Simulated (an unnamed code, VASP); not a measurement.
# Co in VASP and in the unnamed code

```
Co
1.0
     2.41644    0.00000    0.00000
     0.00000    2.41644    0.00000
     0.00000    0.00000    3.41626
Co
2
Direct
  0.00000 0.00000 0.00000
  0.50000 0.50000 0.50000
```

Alike in both runs: task single point; functional LDA; k mesh 15 × 15 × 11; occupations fermi-dirac, width 0.05 eV; collinear spin.

|  | VASP | unnamed code |
| --- | --- | --- |
| version | VASP 6.6.1 | unnamed code |
| potentials or method | VASP PAW LDA potentials, release 64 (Co_sv) | plane waves (420 eV) with PAW, scalar-relativistic |
| plane-wave cutoff (eV) | 690 | 420 |
| valence electrons in the cell | 34 | 34 |

The unnamed code gave:

* pressure (GPa): 2.2
* traceless stress, the component that is largest in VASP (GPa): -0.10
* net moment per atom (μB): 1.54
* size of the moment on the site where the two differ most (μB): 1.58

Problem. Which values does VASP return?

Solution. Pressure (GPa): 0.5; traceless stress, the component that is largest in VASP (GPa): 0.06; net moment per atom (μB): 1.50; size of the moment on the site where the two differ most (μB): 1.52.

The unnamed code warns that its potentials were made for another functional, while VASP's fit it. LDA's correlation is that of Perdew and Zunger in VASP and of Perdew and Wang (1992) in the unnamed code. Site moments also hang on the region over which each program counts them.

How long it took:

|  | VASP | unnamed code |
| --- | --- | --- |
| wall time | not given | 12 s |
| run on | 1 core | 2 threads |
| processor | Intel Xeon 6975P-C (Granite Rapids) | Arm Neoverse V2 |
| launch command | `mpirun -np 1 vasp_std > vasp.out` | not recorded |

Each time is that of a single run on a shared host, so it is rough. A time includes anything else that the run computed. The unnamed code was a development build. These times show the scale of the cost.
